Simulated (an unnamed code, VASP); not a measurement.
**InGa3N4 in VASP and in the unnamed code**

```xyz
8
Lattice="3.3056 0.0000 0.0000 -1.6528 2.8627 0.0000 0.0000 0.0000 10.8252" Properties=species:S:1:pos:R:3 pbc="T T T"
In    0.0000    0.0000   10.8093
Ga    1.6528    0.9542    2.8090
Ga    1.6528    0.9542    7.9891
Ga    0.0000    0.0000    5.3934
N     1.6528    0.9542    0.8656
N     1.6528    0.9542    6.0184
N     0.0000    0.0000    3.4255
N     0.0000    0.0000    8.6079
```

Alike in both runs: task single point; functional PBEsol; k mesh 6 × 6 × 2; occupations gaussian, width 0.1 eV; no spin polarisation.

|  | VASP | unnamed code |
| --- | --- | --- |
| version | VASP 6.6.1 | unnamed code |
| potentials or method | VASP PAW PBE potentials, release 64 (In_d, Ga_d, N) | scalar-relativistic, plane waves, PAW |
| plane-wave cutoff (eV) | 600 | 420 |
| valence electrons in the cell | 72 | 72 |

VASP gave:

| Property | Result |
| --- | --- |
| gap on the k mesh at the Fermi level (eV) | 0.53 |
| least direct gap on the mesh (eV) | 0.53 |
| pressure (GPa) | -5.8 |
| traceless stress, the component that is largest in VASP (GPa) | 0.04 |
| rms of the force components (eV/Å) | 0.031 |

**Question.** Which values does the unnamed code return?

**Answer.** gap on the k mesh at the Fermi level (eV): 0.54; least direct gap on the mesh (eV): 0.54; pressure (GPa): -5.6; traceless stress, the component that is largest in VASP (GPa): 0.08; rms of the force components (eV/Å): 0.030.

VASP's potentials were made for PBE, not for PBEsol, and the unnamed code warns of the same on its side. Atom by atom the forces differ by 0.008 eV/Å (rms over components). With one functional, cell and mesh, what is left measures potentials, basis and numerics.

Time and hardware:

- unnamed code: 0.66 s of wall time on 4 threads of an AMD EPYC 9R45 (Zen 5), started by `dft run input.yaml --threads 4 --pin off --max-ram 8192MiB --backend cpu --events-out ev --progress --plain --runs-dir out`.

Each run was timed once on a shared host, so it is rough. A time includes anything else that the run computed. The unnamed code was a development build. These times show the scale of the cost.
